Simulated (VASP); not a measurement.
LaZn:

```
La Zn
1.0
     3.76246    0.00000    0.00000
     0.00000    3.76246    0.00000
     0.00000    0.00000    3.76246
La Zn
1 1
Direct
  0.00000 0.00000 0.00000
  0.50000 0.50000 0.50000
```

- Program: VASP 6.6.1
- Task: relaxation of cell and atoms
- Functional: PBEsol
- Potentials or basis: VASP PAW PBE potentials, release 64 (La, Zn)
- Cutoff: 500 eV
- k mesh: 8 × 8 × 8
- Occupations: gaussian, width 0.05 eV
- Spin: no spin polarisation

At the start: pressure -2.6 GPa; volume 26.63 Å³/atom.

Where does the relaxation end?

Over 3 steps the energy falls by 12.3 meV/atom and the volume is 25.20 Å³/atom (-5.4 %); space group Pm-3m (No. 221, to 0.1 Å) before and after.

Step by step:
```csv
step,energy change (eV),largest force (eV/Å),pressure (GPa),volume (Å³)
1,0.0000,0.0000,-2.63,53.26
2,-0.0240,0.0000,0.47,49.96
3,-0.0247,0.0000,0.00,50.39
```

Final structure:
```cif
data_structure
_symmetry_space_group_name_H-M 'P 1'
_symmetry_Int_Tables_number 1
_cell_length_a 3.6936
_cell_length_b 3.6936
_cell_length_c 3.6936
_cell_angle_alpha 90.000
_cell_angle_beta 90.000
_cell_angle_gamma 90.000
_cell_volume 50.39
loop_
_atom_site_label
_atom_site_type_symbol
_atom_site_fract_x
_atom_site_fract_y
_atom_site_fract_z
_atom_site_occupancy
La1 La 0.00000 0.00000 0.00000 1
Zn1 Zn 0.50000 0.50000 0.50000 1
```

Caveat: the PAW data sets were made with another functional, which shifts forces and pressure a little.

The PBEsol cell relaxation behind this (2 atoms in its input) took 54 s of wall time on one MPI rank of Intel Xeon 8481C. The command was `mpirun -np 1 vasp_std > vasp.out`. The host was shared with other jobs.
